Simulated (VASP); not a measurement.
# Sn (Fd-3m) in VASP: a series of runs

Aim: see how the results for Sn move with the level of theory and the settings. Levels: PBEsol, r2SCAN. Tasks: single point.

Program: VASP 6.6.1. These are calculated values, not measurements. Logs are shortened: lines on timing, memory, paths and dates and some standing lists are left out, and cuts for length are marked.

### Step 1. The cell of the first run

The structure is cubic, space group Fd-3m (No. 227). Conventional cell: a = 6.540 Å, b = 6.540 Å, c = 6.540 Å, α = 90.00°, β = 90.00°, γ = 90.00°. Within 3.7 Å of Sn (site symmetry -43m) lie 4 Sn at 2.83 Å.

This isn't the form of Sn at room conditions, which is tetragonal (white tin).

### Step 2. Single point, PBEsol

Input file INCAR:

```
SYSTEM = Sn
ALGO     = Fast           ! electronic algorithm
EDIFF    = 1E-6           ! SCF threshold, eV
ENCUT    = 520            ! plane-wave cutoff, eV
GGA      = PS             ! functional
ISIF     = 2              ! what is computed and relaxed
ISMEAR   = 0              ! smearing method
LASPH    = .TRUE.         ! aspherical terms in the spheres
LCHARG   = .TRUE.         ! write CHGCAR
LELF     = .TRUE.         ! ELF
LREAL    = .FALSE.        ! projectors in reciprocal space
LVHAR    = .TRUE.       
LWAVE    = .FALSE.        ! write WAVECAR
NBANDS   = 21             ! bands
NELM     = 100            ! most SCF steps
PREC     = Accurate       ! precision mode
SIGMA    = 0.1            ! smearing width, eV
```

Input file KPOINTS:

```
k-points
0
G
  12 12 12
  0 0 0
```

Input file POSCAR:

```
Sn
1.0
    0.0000000000      3.2701710812      3.2701710812
    3.2701710812      0.0000000000      3.2701710812
    3.2701710812      3.2701710812      0.0000000000
Sn
2
Direct
    0.0000000000      0.0000000000      0.0000000000
    0.2500000000      0.2500000000      0.2500000000
```

Potentials or basis: VASP PAW PBE potentials, release 64 (Sn_d).

The run is started by

```sh
> cat potpaw_PBE.64/Sn_d/POTCAR > POTCAR
> mpirun -np 1 vasp_std > vasp.out
```

OUTCAR:

```text
SYSTEM = Sn
   EDIFF = 1E-6
   ENCUT = 520
   GGA = PS
   ISIF = 2
   ISMEAR = 0
   LASPH = .TRUE.
   LREAL = .FALSE.
   NELM = 100
   PREC = Accurate

 ion  position               nearest neighbor table
   1  0.000  0.000  0.000-   2 2.83   2 2.83   2 2.83   2 2.83
   2  0.250  0.250  0.250-   1 2.83   1 2.83   1 2.83   1 2.83

  LATTYP: Found a face centered cubic cell.
 ALAT       =     6.5403421624

  Lattice vectors:

 A1 = (   0.0000000000,   3.2701710812,   3.2701710812)
 A2 = (   3.2701710812,   0.0000000000,   3.2701710812)
 A3 = (   3.2701710812,   3.2701710812,   0.0000000000)

Analysis of symmetry for initial positions (statically):
=====================================================================
 Subroutine PRICEL returns:
 Original cell was already a primitive cell.

 Routine SETGRP: Setting up the symmetry group for a
 face centered cubic supercell.

 Subroutine GETGRP returns: Found 48 space group operations
 (whereof 24 operations were pure point group operations)
 out of a pool of 48 trial point group operations.

The static configuration has the point symmetry T_d .
 The point group associated with its full space group is O_h .

Analysis of symmetry for dynamics (positions and initial velocities):
=====================================================================
 Subroutine PRICEL returns:
 Original cell was already a primitive cell.

 Routine SETGRP: Setting up the symmetry group for a
 face centered cubic supercell.

 Subroutine GETGRP returns: Found 48 space group operations
 (whereof 24 operations were pure point group operations)
 out of a pool of 48 trial point group operations.

The dynamic configuration has the point symmetry T_d .
 The point group associated with its full space group is O_h .

 Subroutine INISYM returns: Found 48 space group operations
 (whereof 24 operations are pure point group operations),
 and found     1 'primitive' translations

----------------------------------------------------------------------------------------

                                     Primitive cell

  volume of cell :      69.9425

  direct lattice vectors                    reciprocal lattice vectors
     0.000000000  3.270171081  3.270171081    -0.152897199  0.152897199  0.152897199
     3.270171081  0.000000000  3.270171081     0.152897199 -0.152897199  0.152897199
     3.270171081  3.270171081  0.000000000     0.152897199  0.152897199 -0.152897199

  length of vectors
     4.624720294  4.624720294  4.624720294     0.264825718  0.264825718  0.264825718
[... 74 lines left out ...]
   ICHARG =      2    charge: 1-file 2-atom 10-const
   ISPIN  =      1    spin polarized calculation?
   LNONCOLLINEAR =      F non collinear calculations
   LSORBIT =      F    spin-orbit coupling
   LASPH  =      T    aspherical Exc in radial PAW
   ENCUT  =  520.0 eV  38.22 Ry    6.18 a.u.   8.60  8.60  8.60*2*pi/ulx,y,z
   NELM   =    100;   NELMIN=  2; NELMDL= -5     # of ELM steps
   EDIFF  = 0.1E-05   stopping-criterion for ELM
   LREAL  =      F    real-space projection
   EDIFFG = 0.1E-04   stopping-criterion for IOM
   NSW    =      0    number of steps for IOM
   IBRION =     -1    ionic relax: 0-MD 1-quasi-New 2-CG
   NFREE  =      0    steps in history (QN), initial steepest desc. (CG)
   ISIF   =      2    stress and relaxation
   ISYM   =      2    0-nonsym 1-usesym 2-fastsym
   POTIM  = 0.5000    time-step for ionic-motion
   TEBEG  =    0.0;   TEEND  =   0.0 temperature during run
   PSTRESS=    0.0 pullay stress
   NELECT =      28.0000    total number of electrons
   NUPDOWN=      -1.0000    fix difference up-down
   EMIN   =  10.00;   EMAX   =-10.00  energy-range for DOS
   EFERMI =   0.00;   METHOD = LEGACY
   ISMEAR =     0;   SIGMA  =   0.10  broadening in eV -4-tet -1-fermi 0-gaus
   EFERMI_NEDOS =   21; number of points for ismear=-14 and -15
   IALGO  =     68    algorithm
   IMIX   =      4    mixing-type and parameters
     AMIX     =   0.40;   BMIX     =  1.00
     AMIX_MAG =   1.60;   BMIX_MAG =  1.00
  volume/ion in A,a.u.               =      34.97       236.00
  Fermi-wavevector in a.u.,A,eV,Ry     =   1.206555  2.280058 19.807013  1.455774
  Thomas-Fermi vector in A             =   2.342219
   LORBIT       =      0    0 simple, 1 ext, 2 COOP (PROOUT), +10 PAW based schemes
   GGA     = PS    functional components
   LHFCALC =     F    Hartree Fock is set to
   AEXX    =    0.0000 exact exchange contribution
   IVDW    =     0    specifies the selected vdW correction
   LEPSILON=     F    determine dielectric tensor
   LRPA    =     F    only Hartree local field effects (RPA)
 non-spin polarized calculation
 RMM-DIIS sequential band-by-band and
 Gauss-broadening in eV      SIGMA  =   0.10
  energy-cutoff  :      520.00
  volume of cell :       69.94
 maximum number of plane-waves:      1900
   NGX = 17   NGY = 17   NGZ = 17

 number of electron      27.9999986 magnetization

 Free energy of the ion-electron system (eV)
  ---------------------------------------------------
  ext. energy  EPLUGINS =         0.00000000
  ---------------------------------------------------
  free energy    TOTEN  =        -8.46573650 eV

  energy without entropy =       -8.46449499  energy(sigma->0) =       -8.46511575

 E-fermi :   5.2259     XC(G=0):  -8.9644

 val. band max:        5.1936504025   @ k =   0.0833   0.0000   0.0000
 cond. band min:       5.3096853538   @ k =   0.3333   0.0000   0.0000
 fundamental gap:      0.1160349513
 Fermi energy:         5.2259096786

 k-point     1 :       0.0000    0.0000    0.0000
  band No.  band energies     occupation
      1     -16.3102      2.00000
      2     -16.3102      2.00000
      3     -16.3102      2.00000
      4     -16.2529      2.00000
      5     -16.2529      2.00000
      6     -15.9600      2.00000
[... 565 lines left out ...]
     20      13.0041      0.00000
     21      13.1539      0.00000

 [... further k-points ...]
[... 5 lines left out ...]
  --------------------------------------------------------------------------------------
  -------------------------------------------------------------------------------------
  Total       -0.0544239     -0.0544239     -0.0544239      0.0000000      0.0000000     -0.0000000
  in kB       -1.2466920     -1.2466920     -1.2466920      0.0000000      0.0000000     -0.0000000
  external PRESSURE =      -1.2466920 kB  Pullay stress =       0.0000000 kB

 VOLUME and BASIS-vectors are now :
 -----------------------------------------------------------------------------
  energy-cutoff  :      520.00
  volume of cell :       69.94
      direct lattice vectors                 reciprocal lattice vectors
     0.000000000  3.270171081  3.270171081    -0.152897199  0.152897199  0.152897199
     3.270171081  0.000000000  3.270171081     0.152897199 -0.152897199  0.152897199
     3.270171081  3.270171081  0.000000000     0.152897199  0.152897199 -0.152897199

 POSITION                                       TOTAL-FORCE (eV/Angst)
 -----------------------------------------------------------------------------------
      0.00000      0.00000      0.00000         0.000000      0.000000      0.000000
      1.63509      1.63509      1.63509        -0.000000     -0.000000     -0.000000
 -----------------------------------------------------------------------------------
    total drift:                                0.000000      0.000000      0.000000

  FREE ENERGIE OF THE ION-ELECTRON SYSTEM (eV)
  ---------------------------------------------------
  free  energy   TOTEN  =        -8.4657364994 eV

  energy  without entropy=       -8.4644949949  energy(sigma->0) =       -8.46511575
```

OSZICAR:

```text
N       E                     dE             d eps       ncg     rms          rms(c)
DAV:   1     0.229009136458E+03    0.22901E+03   -0.14516E+04  3059   0.189E+03
DAV:   2     0.167444311856E+02   -0.21226E+03   -0.20755E+03  3049   0.451E+02
DAV:   3    -0.770876560528E+01   -0.24453E+02   -0.24301E+02  3539   0.141E+02
DAV:   4    -0.853115530779E+01   -0.82239E+00   -0.82197E+00  3414   0.288E+01
DAV:   5    -0.856441384754E+01   -0.33259E-01   -0.33258E-01  4501   0.542E+00    0.316E+00
RMM:   6    -0.849648842731E+01    0.67925E-01   -0.34682E-02  3710   0.233E+00    0.184E+00
RMM:   7    -0.846391011480E+01    0.32578E-01   -0.57010E-02  3744   0.255E+00    0.158E-01
RMM:   8    -0.846521132020E+01   -0.13012E-02   -0.10404E-02  3925   0.905E-01    0.675E-02
RMM:   9    -0.846570352915E+01   -0.49221E-03   -0.29692E-03  4787   0.461E-01    0.311E-02
RMM:  10    -0.846572593896E+01   -0.22410E-04   -0.23151E-04  4035   0.156E-01    0.943E-03
RMM:  11    -0.846573644126E+01   -0.10502E-04   -0.10132E-04  5054   0.777E-02    0.822E-03
RMM:  12    -0.846573649938E+01   -0.58120E-07   -0.66793E-06  3649   0.255E-02
   1 F= -.84657365E+01 E0= -.84651157E+01  d E =-.124150E-02
```

stdout:

```text
POSCAR found type information on POSCAR Sn
 POSCAR found :  1 types and       2 ions
 scaLAPACK will be used
 -----------------------------------------------------------------------------
|                                                                             |
|                                                                             |
|     You enforced a specific xc type in the INCAR file but a different       |
|     I HOPE YOU KNOW WHAT YOU ARE DOING!                                     |
|                                                                             |
 -----------------------------------------------------------------------------

 LDA part: xc-table for (Slater+PW92), standard interpolation
 POSCAR, INCAR and KPOINTS ok, starting setup
 FFT: planning ... GRIDC
 FFT: planning ... GRID_SOFT
 FFT: planning ... GRID
 WAVECAR not read
 entering main loop
```

Run time: 69 s. Hardware: 1 thread of Intel Xeon (Emerald Rapids), shared host; peak memory 0.25 GiB.

What came out:

| Property | Result |
| --- | --- |
| Free energy | -8.4657 eV |
| Pressure | -0.1 GPa |
| Band gap on the k mesh | zero (bands 14 and 15 overlap by 0.19 eV) |

Caveat: the PAW data sets were made with another functional, which shifts forces and pressure a little; spin-orbit coupling is left out, which moves the levels of the heavy elements.

(Continued in part 2 of 2.)

The gap in the log of VASP goes by the Fermi energy; the results here count the filled bands.